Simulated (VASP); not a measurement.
# Rh (Fm-3m) in VASP: notebook, part 2 of 2

VASP 6.6.1.

### Step 3. Single point, r2SCAN (equal strain along all axes, cell held: +2.0 %)

Contents of POSCAR:

```
Rh
1.0
    1.9379711376      1.9379711376      0.0000000000
   -1.9379711376      1.9379711376      0.0000000000
    0.0000000000      0.0000000000      3.8759422751
Rh
2
Direct
    0.0000000000      0.0000000000      0.0000000000
    0.5000000000      0.5000000000      0.5000000000
```

Contents of INCAR.step1:

```
PREC     = Accurate       # precision mode
ENCUT    = 550            # plane-wave cutoff, eV
ISMEAR   = 0              # smearing method
SIGMA    = 0.1            # smearing width, eV
LREAL    = False          # projectors in reciprocal space
LASPH    = True           # aspherical terms in the spheres
NELM     = 120            # most SCF steps
NBANDS   = 22             # bands
GGA      = PE             # functional
ALGO     = Normal         # electronic algorithm
EDIFF    = 1E-5           # SCF threshold, eV
LWAVE    = True           # write WAVECAR
LCHARG   = False          # write CHGCAR
GGA_COMPAT= False
```

Contents of INCAR.step2:

```
PREC     = Accurate       # precision mode
ENCUT    = 550            # plane-wave cutoff, eV
EDIFF    = 1E-6           # SCF threshold, eV
ISMEAR   = 0              # smearing method
SIGMA    = 0.1            # smearing width, eV
LREAL    = False          # projectors in reciprocal space
LASPH    = True           # aspherical terms in the spheres
NELM     = 120            # most SCF steps
ALGO     = Normal         # electronic algorithm
ISIF     = 2              # what is computed and relaxed
LWAVE    = False          # write WAVECAR
LCHARG   = False          # write CHGCAR
METAGGA  = R2SCAN         # meta-GGA
LMIXTAU  = True         
NBANDS   = 22             # bands
ISTART   = 1            
GGA_COMPAT= False
```

Contents of KPOINTS:

```
Automatic mesh
0
Gamma
  20 20 14
```

Potentials or basis: VASP PAW PBE potentials, release 64 (Rh_pv).

Started as:

```sh
$ cat potpaw_PBE.64/Rh_pv/POTCAR > POTCAR
$ cp INCAR.step1 INCAR
$ mpirun -np 1 vasp_std > vasp.out
$ cp INCAR.step2 INCAR
$ mpirun -np 1 vasp_std > vasp.out
```

OUTCAR:

```text
PREC = Accurate
   ENCUT = 550
   EDIFF = 1E-6
   ISMEAR = 0
   LREAL = False
   LASPH = True
   NELM = 120
   ISIF = 2
   METAGGA = R2SCAN
   ISTART = 1

 ion  position               nearest neighbor table
   1  0.000  0.000  0.000-   2 2.74   2 2.74   2 2.74   2 2.74   2 2.74   2 2.74   2 2.74   2 2.74

   2  0.500  0.500  0.500-   1 2.74   1 2.74   1 2.74   1 2.74   1 2.74   1 2.74   1 2.74   1 2.74

  LATTYP: Found a simple tetragonal cell.
 ALAT       =     2.7407050663
 C/A-ratio  =     1.4142135623

  Lattice vectors:

 A1 = (   1.9379711376,   1.9379711376,   0.0000000000)
 A2 = (  -1.9379711376,   1.9379711376,   0.0000000000)
 A3 = (   0.0000000000,   0.0000000000,   3.8759422751)

Analysis of symmetry for initial positions (statically):
=====================================================================
 Subroutine PRICEL returns following result:

  LATTYP: Found a face centered cubic cell.
 ALAT       =     3.8759422751

  Lattice vectors:

 A1 = (   0.0000000000,  -1.9379711376,  -1.9379711375)
 A2 = (   1.9379711376,   0.0000000000,  -1.9379711376)
 A3 = (   1.9379711376,  -1.9379711376,   0.0000000000)

   2 primitive cells build up your supercell.

 Routine SETGRP: Setting up the symmetry group for a
 simple tetragonal supercell.

 Subroutine GETGRP returns: Found 16 space group operations
 (whereof 16 operations were pure point group operations)
 out of a pool of 16 trial point group operations.

The static configuration has the point symmetry D_4h.

Analysis of symmetry for dynamics (positions and initial velocities):
=====================================================================
 Subroutine PRICEL returns following result:

  LATTYP: Found a face centered cubic cell.
 ALAT       =     3.8759422751

  Lattice vectors:
[... 124 lines left out ...]
   NUPDOWN=      -1.0000    fix difference up-down
   EMIN   =  10.00;   EMAX   =-10.00  energy-range for DOS
   EFERMI =   0.00;   METHOD = LEGACY
   ISMEAR =     0;   SIGMA  =   0.10  broadening in eV -4-tet -1-fermi 0-gaus
   EFERMI_NEDOS =   21; number of points for ismear=-14 and -15
   IALGO  =     38    algorithm
   IMIX   =      4    mixing-type and parameters
     AMIX     =   0.40;   BMIX     =  1.00
     AMIX_MAG =   1.60;   BMIX_MAG =  1.00
  volume/ion in A,a.u.               =      14.56        98.24
  Fermi-wavevector in a.u.,A,eV,Ry     =   1.653540  3.124737 37.200959  2.734193
  Thomas-Fermi vector in A             =   2.741961
   LORBIT       =      0    0 simple, 1 ext, 2 COOP (PROOUT), +10 PAW based schemes
   METAGGA = R2SCAN    functional components
   LHFCALC =     F    Hartree Fock is set to
   AEXX    =    0.0000 exact exchange contribution
   IVDW    =     0    specifies the selected vdW correction
   LEPSILON=     F    determine dielectric tensor
   LRPA    =     F    only Hartree local field effects (RPA)
 non-spin polarized calculation
 Gauss-broadening in eV      SIGMA  =   0.10
  energy-cutoff  :      550.00
  volume of cell :       29.11
 maximum number of plane-waves:       888
 NGX is ok and might be reduce to    24

 number of electron      30.0000011 magnetization

 Free energy of the ion-electron system (eV)
  ---------------------------------------------------
  ext. energy  EPLUGINS =         0.00000000
  ---------------------------------------------------
  free energy    TOTEN  =       -48.21256332 eV

  energy without entropy =      -48.19934824  energy(sigma->0) =      -48.20595578

 E-fermi :  10.7126     XC(G=0): -14.7792

 val. band max:       10.7124723095   @ k =   0.5000   0.4000   0.1429
 cond. band min:      10.7188978709   @ k =   0.2000   0.1500   0.2857
 fundamental gap:      0.0064255614
 Fermi energy:        10.7126040661

 k-point     1 :       0.0000    0.0000    0.0000
  band No.  band energies     occupation
      1     -37.5773      2.00000
      2     -37.2077      2.00000
      3     -37.2077      2.00000
      4     -36.9699      2.00000
      5     -36.9699      2.00000
      6     -36.9687      2.00000
[... 589 lines left out ...]
     21      25.0466      0.00000
     22      28.1888      0.00000

 [... further k-points ...]

------------------------ aborting loop because EDIFF is reached ----------------------------------------

  FORCE on cell =-STRESS in cart. coord.  units (eV):
  Direction    XX          YY          ZZ          XY          YZ          ZX
  --------------------------------------------------------------------------------------
  -------------------------------------------------------------------------------------
  Total       -2.4732029     -2.4732029     -2.4355591      0.0000000      0.0000000     -0.0000000
  in kB     -136.1032264   -136.1032264   -134.0316443      0.0000000      0.0000000     -0.0000000
  external PRESSURE =    -135.4126990 kB  Pullay stress =       0.0000000 kB

 VOLUME and BASIS-vectors are now :
 -----------------------------------------------------------------------------
  energy-cutoff  :      550.00
  volume of cell :       29.11
      direct lattice vectors                 reciprocal lattice vectors
     1.937971138  1.937971138  0.000000000     0.258001778  0.258001778  0.000000000
    -1.937971138  1.937971138  0.000000000    -0.258001778  0.258001778  0.000000000
     0.000000000  0.000000000  3.875942275     0.000000000  0.000000000  0.258001778

 POSITION                                       TOTAL-FORCE (eV/Angst)
 -----------------------------------------------------------------------------------
      0.00000      0.00000      0.00000         0.000000      0.000000      0.000000
      0.00000      1.93797      1.93797        -0.000000     -0.000000     -0.000000
 -----------------------------------------------------------------------------------
    total drift:                               -0.000000      0.000000     -0.000000

  FREE ENERGIE OF THE ION-ELECTRON SYSTEM (eV)
  ---------------------------------------------------
  free  energy   TOTEN  =       -48.2125633250 eV

  energy  without entropy=      -48.1993482442  energy(sigma->0) =      -48.20595578
```

OUTCAR.step1:

```text
PREC = Accurate
   ENCUT = 550
   ISMEAR = 0
   LREAL = False
   LASPH = True
[... 842 lines left out ...]
      0.00000      0.00000      0.00000         0.000000      0.000000     -0.000000
      0.00000      1.93797      1.93797        -0.000000     -0.000000      0.000000
 -----------------------------------------------------------------------------------
    total drift:                               -0.000000      0.000000     -0.000000

  FREE ENERGIE OF THE ION-ELECTRON SYSTEM (eV)
  ---------------------------------------------------
  free  energy   TOTEN  =       -14.4968804861 eV

  energy  without entropy=      -14.4828744522  energy(sigma->0) =      -14.48987747
```

It took 25 min on 1 thread of Oxide Virtual Turin-like, shared host; peak memory 0.35 GiB.

What came out:

* Free energy: -48.2126 eV
* Pressure: -13.5 GPa
* Band gap on the k mesh: zero (bands 15 and 16 overlap by 2.30 eV)

Caveat: the cell differs from its parent crystal (equal strain along all axes, cell held: +2.0 %); the cell stands under tension; the PAW data sets were made with another functional, which shifts forces and pressure a little.
